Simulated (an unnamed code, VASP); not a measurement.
# One calculation of Ir, two programs

The input INCAR:

```
SYSTEM = Ir
PREC = Accurate
ENCUT = 500
EDIFF = 1E-7
ISMEAR = 0
SIGMA = 0.1
LREAL = .False.
LASPH = .True.
NELM = 120
ALGO = Normal
ISIF = 3
LWAVE = .False.
LCHARG = .False.
IBRION = 2
NSW = 100
EDIFFG = -0.002
GGA_COMPAT = .False.
NELMIN = 4
```

The input KPOINTS:

```
Automatic mesh
0
Gamma
  18 18 18
  0 0 0
```

Contents of POSCAR:

```
Ir
1.0
    0.0000000000      1.9150000000      1.9150000000
    1.9150000000      0.0000000000      1.9150000000
    1.9150000000      1.9150000000      0.0000000000
Ir
1
Direct
    0.0000000000      0.0000000000      0.0000000000
```

Input for the unnamed code:

```yaml
crystal:
  lattice:
    - [0.0, 1.915, 1.915]
    - [1.915, 0.0, 1.915]
    - [1.915, 1.915, 0.0]
  atoms:
    - { symbol: Ir, position: [0.0, 0.0, 0.0] }
basis:
  ecutwfc: 420
kpoints:
  mp_grid: { grid: [18, 18, 18] }
hamiltonian:
  xc: lda
  pseudopotentials: { kind: paw, paw: { folder: soft_1 } }
scf:
  occupations: { method: gaussian, width: 0.1 }
output:
  forces: true
  stress: true
  eigenvalues: true
  write_density: true
  write_potential: true
  elf: true
  volumetric_format: npy
relax:
  adjacent_minimum: "off"
  f_tol: 0.002
  max_steps: 80
  cell: { stress_tol: 0.02 }
```

Alike in both runs: task relaxation of cell and atoms; functional LDA; k mesh 18 × 18 × 18; occupations gaussian, width 0.1 eV; no spin polarisation.

|  | VASP | unnamed code |
| --- | --- | --- |
| version | VASP 6.6.1 | unnamed code |
| potentials or method | VASP PAW LDA potentials, release 64 (Ir) | scalar-relativistic, plane waves, PAW |
| plane-wave cutoff (eV) | 500 | 420 |
| valence electrons in the cell | 9 | 17 |

|  | VASP | unnamed code | unnamed code less VASP |
| --- | --- | --- | --- |
| gap on the k mesh at the Fermi level, each at its own relaxed structure (eV) | none | none | - |
| relaxed volume (Å³/atom) | 13.92 | 13.84 | -0.087 |
| relaxed length of the cell vector where the two differ most in proportion (Å) | 2.700 | 2.695 | -0.0057 |

The unnamed code warns that its potentials were made for another functional, while VASP's fit it. LDA's correlation is that of Perdew and Zunger in VASP and of Perdew and Wang (1992) in the unnamed code. A gap of «none» marks a metal or a gap that the smearing closes. VASP's potentials hold 9 valence electrons a cell and the unnamed code's 17, so a difference there can come from the potentials and not from the codes.

Spin-orbit coupling is off throughout.

How long it took:

|  | unnamed code | VASP |
| --- | --- | --- |
| wall time | 1.4 s | not given |
| run on | 4 threads | 1 core |
| processor | AMD EPYC 9R45 (Zen 5) | Intel Xeon 8259CL |
| launch command | `dft run input.yaml --threads 4 --pin off --max-ram 10240MiB --backend cpu --events-out ev --progress --plain --runs-dir out` | `mpirun -np 1 vasp_std > vasp.out` |

Each time is that of a single run on a shared host, so it is rough. The unnamed code's time covers its whole relaxation, of 5 steps. The unnamed code was a development build. These times show the scale of the cost.
